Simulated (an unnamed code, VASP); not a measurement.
## One calculation of La3Ir5, two programs

```xyz
8
Lattice="-3.4095 3.4095 3.4095 3.4095 -3.4095 3.4095 3.4095 3.4095 -3.4095" Properties=species:S:1:pos:R:3 pbc="T T T"
La    3.4095    0.0000    0.0000
La    0.0000    0.0000    3.4095
La    0.0000    3.4095    0.0000
Ir    0.0000    0.0000    0.0000
Ir    1.7048    1.7048   -1.7048
Ir    1.7048   -1.7048    1.7048
Ir   -1.7048    1.7048    1.7048
Ir    1.7048    1.7048    1.7048
```

Change from the starting cell: species swapped into the Fe5Co3 type (Im-3m, No. 229).

Alike in both runs: task single point; functional PBE; k mesh 4 × 4 × 4; occupations gaussian, width 0.1 eV; no spin polarisation.

|  | VASP | unnamed code |
| --- | --- | --- |
| version | VASP 6.6.1 | unnamed code |
| potentials or method | VASP PAW PBE potentials, release 64 (La, Ir) | scalar-relativistic, plane waves, PAW |
| plane-wave cutoff (eV) | 520 | 420 |
| valence electrons in the cell | 78 | 118 |

The unnamed code gave:

| Item | Value |
| --- | --- |
| gap on the k mesh at the Fermi level (eV) | none |
| pressure (GPa) | 5.2 |

Question: Which values does VASP return?

Answer: gap on the k mesh at the Fermi level (eV): none; pressure (GPa): 5.3.

A gap of «none» marks a metal or a gap that the smearing closes. VASP's potentials hold 78 valence electrons a cell and the unnamed code's 118, so a difference there can come from the potentials and not from the codes.

Spin-orbit coupling is off throughout.

Cost of the runs:

- unnamed code: 10 s of wall time on 1 thread of an Intel Xeon Platinum 8259CL (Skylake/Cascade Lake), started by `dft run input.yaml --threads 1 --pin off --max-ram 2560MiB --backend cpu --events-out ev --progress --plain --runs-dir out`.

Each run was timed once on a host shared with other jobs, which can slow it. A time includes anything else that the run computed. The unnamed code was a development build. These times show the scale of the cost.
